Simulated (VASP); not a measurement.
## AlP: single point with PBE+D3(BJ)

AlP, a slab with vacuum:

```
CELL_PARAMETERS angstrom
3.99700 0.00000 0.00000
-1.99850 3.46150 0.00000
0.00000 0.00000 28.00000
ATOMIC_POSITIONS crystal
Al 0.33333 0.66667 0.50000
P 0.66667 0.33333 0.50000
```

```yaml
Program: VASP 6.6.1
Task: single point
Functional: PBE
Dispersion: D3(BJ)
Potentials_or_basis: VASP PAW PBE potentials, release 64 (Al, P)
Cutoff: 400 eV
k_mesh: 9 × 9 × 1
Occupations: gaussian, width 0.02 eV
Spin: no spin polarisation
```

The band gap on the k mesh is 1.99 eV (least direct gap 2.60 eV) and the dispersion energy per atom is -0.120 eV.

Levels at points of the mesh, in eV from the valence-band top:
```csv
k point,band 1,band 2,band 3,band 4,band 5,band 6,band 7,band 8
"(0.00, 0.00, 0.00)",-10.46,-1.80,-0.99,-0.99,1.99,4.39,4.45,4.45
```

Run time: 2.7 min on 1 thread of Intel Xeon 8481C, with other jobs on the host, peak memory 0.38 GiB.
